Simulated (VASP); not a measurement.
# La2Ag2Sb5 (a cell with a defect): single point with PBE+D4

Crystal: La2Ag2Sb5 (a cell with a defect).

```xyz
9
Lattice="4.3807 -0.0045 0.0080 -0.0045 4.3568 -0.0222 0.0199 -0.0550 10.7896" Properties=species:S:1:pos:R:3 pbc="T T T"
Ag    3.1117    0.7747   10.3113
Ag    1.2393    3.1871   -0.2299
La    1.0670    1.1430    8.2550
La    3.3004    3.4190    2.4182
Sb    1.0594    0.9015    3.7288
Sb    3.2882    3.2895    7.7078
Sb    3.2696    1.0632    5.4209
Sb    1.1613    3.1154    5.4046
Sb    1.0435    1.0966    0.9488
```

* Program: VASP 6.6.1
* Task: single point
* Functional: PBE
* Dispersion: D4
* Potentials or basis: VASP PAW PBE potentials, release 64 (Ag, La, Sb)
* Cutoff: 520 eV
* k mesh: 3 × 3 × 2
* Occupations: gaussian, width 0.1 eV
* Spin: no spin polarisation
* Dipole correction: no
* Further INCAR settings: ALGO = Normal; EDIFF = 1e-06; NBANDS = 44

| Property | Result |
| --- | --- |
| Pressure | 18.4 GPa |
| Largest force | 3.528 eV/Å |
| Dispersion energy per atom | -0.570 eV |

Forces in eV/Å, atoms in the order of the input:
```
Ag   2.092 -0.074 -0.641
Ag  -0.125  1.206 -1.729
La  -0.145 -0.121 -1.901
La  -0.156 -0.960  0.093
Sb   0.091  0.514 -3.489
Sb  -0.129  0.349  1.869
Sb   0.125 -0.081  1.927
Sb  -0.152 -0.204  1.931
Sb  -1.602 -0.627  1.940
```

Stress tensor (GPa, compression positive):
```
17.48  0.47 -0.62
 0.47 19.78 -1.24
-0.62 -1.24 17.79
```

Levels at points of the mesh, in eV from the Fermi level:
| k point | band 30 | band 31 | band 32 | band 33 | band 34 | band 35 | band 36 | band 37 | band 38 | band 39 |
| --- | --- | --- | --- | --- | --- | --- | --- | --- | --- | --- |
| (0.00, 0.00, 0.00) | -1.78 | -1.54 | -1.48 | -0.80 | -0.54 | -0.38 | 0.33 | 0.55 | 0.74 | 1.30 |
| (0.00, 0.00, 0.50) | -1.68 | -1.61 | -1.55 | -1.33 | -0.69 | 0.15 | 0.34 | 0.52 | 1.37 | 1.55 |

It took 3.6 min on 1 thread of Intel(R) Xeon(R) Platinum 8259CL CPU @ 2.50GHz (Skylake/Cascade Lake), on a shared host, peak memory 0.35 GiB.

Caveat: the k points lie up to 0.48 Å⁻¹ apart; spin-orbit coupling is left out, which moves the levels of the heavy elements.
